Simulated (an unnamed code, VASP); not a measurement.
# Ca2C: VASP beside the unnamed code

The input POSCAR:

```
Ca2C
1.0
    0.0000000000      3.1285803947      3.1285803947
    3.1285803947      0.0000000000      3.1285803947
    3.1285803947      3.1285803947      0.0000000000
C Ca
1 2
Direct
    0.0000000000      0.0000000000      0.0000000000
    0.2500000000      0.2500000000      0.2500000000
    0.7500000000      0.7500000000      0.7500000000
```

The input INCAR.step1:

```
SYSTEM = Ca2C
ALGO = Normal ; EDIFF = 1E-5
ENCUT = 520 ; GGA = PE
GGA_COMPAT = .False. ; ISIF = 2
ISMEAR = 0 ; LASPH = .True.
LCHARG = .False. ; LREAL = .False.
LWAVE = .True. ; NBANDS = 19
NELM = 120 ; PREC = Accurate
SIGMA = 0.01
```

Contents of INCAR.step2:

```
SYSTEM = Ca2C
AEXX = 0.15 ; ALGO = Normal
EDIFF = 1E-6 ; ENCUT = 520
GGA = PE ; GGA_COMPAT = .False.
HFSCREEN = 0.1 ; ISIF = 2
ISMEAR = 0 ; ISTART = 1
LASPH = .True. ; LCHARG = .False.
LHFCALC = .True. ; LREAL = .False.
LWAVE = .False. ; NBANDS = 19
NELM = 120 ; PREC = Accurate
PRECFOCK = Normal ; SIGMA = 0.01
```

File KPOINTS:

```
k-points
0
Gamma
  4 4 4
  0 0 0
```

Input for the unnamed code:

```yaml
crystal:
  lattice:
    - [0.0, 3.1285803947, 3.1285803947]
    - [3.1285803947, 0.0, 3.1285803947]
    - [3.1285803947, 3.1285803947, 0.0]
  atoms:
    - { symbol: C, position: [0.0, 0.0, 0.0] }
    - { symbol: Ca, position: [0.25, 0.25, 0.25] }
    - { symbol: Ca, position: [0.75, 0.75, 0.75] }
kpoints:
  mp_grid: { grid: [4, 4, 4] }
hamiltonian:
  xc: { exchange: pbe, correlation: pbe, exx: { coeff: 0.15, omega: 0.1 } }
scf:
  occupations: { method: fixed }
  n_extra_bands: 4
output:
  forces: true
  stress: true
  eigenvalues: true
```

Alike in both runs: task single point; functional PBE-based screened hybrid with a share of 0.15 of exact exchange and HFSCREEN = 0.1; k mesh 4 × 4 × 4; no spin polarisation.

|  | VASP | unnamed code |
| --- | --- | --- |
| version | VASP 6.6.1 | unnamed code |
| potentials or method | VASP PAW PBE potentials, release 64 (C, Ca_sv) | plane waves |
| plane-wave cutoff (eV) | 520 | 420 |
| occupations | gaussian, width 0.01 eV | fixed |
| valence electrons in the cell | 24 | 24 |

|  | VASP | unnamed code | unnamed code less VASP |
| --- | --- | --- | --- |
| gap on the k mesh at the Fermi level (eV) | 0.74 | 0.73 | -0.005 |
| pressure (GPa) | 0.6 | 0.5 | -0.18 |

VASP's potentials were made for PBE, not for PBE-based screened hybrid. The unnamed code's warnings: stress exchange threshold loose, stress scf threshold loose.

The k mesh is coarse, so the values compare programs but aren't converged.

Cost of the runs:

|  | VASP | unnamed code |
| --- | --- | --- |
| wall time | not given | 7.2 s |
| run on | 1 core | 4 threads |
| processor | AMD EPYC 7R43 (Zen 3) | Arm Neoverse N1 |
| launch command | `mpirun -np 1 vasp_std > vasp.out` | `dft run input.yaml --threads 4 --pin off --max-ram 3686MiB --backend cpu --events-out ev --progress --plain --runs-dir out` |

Each time is that of a single run on a host shared with other jobs, which can slow it. A run may also have computed things that aren't shown. The unnamed code was a development build.
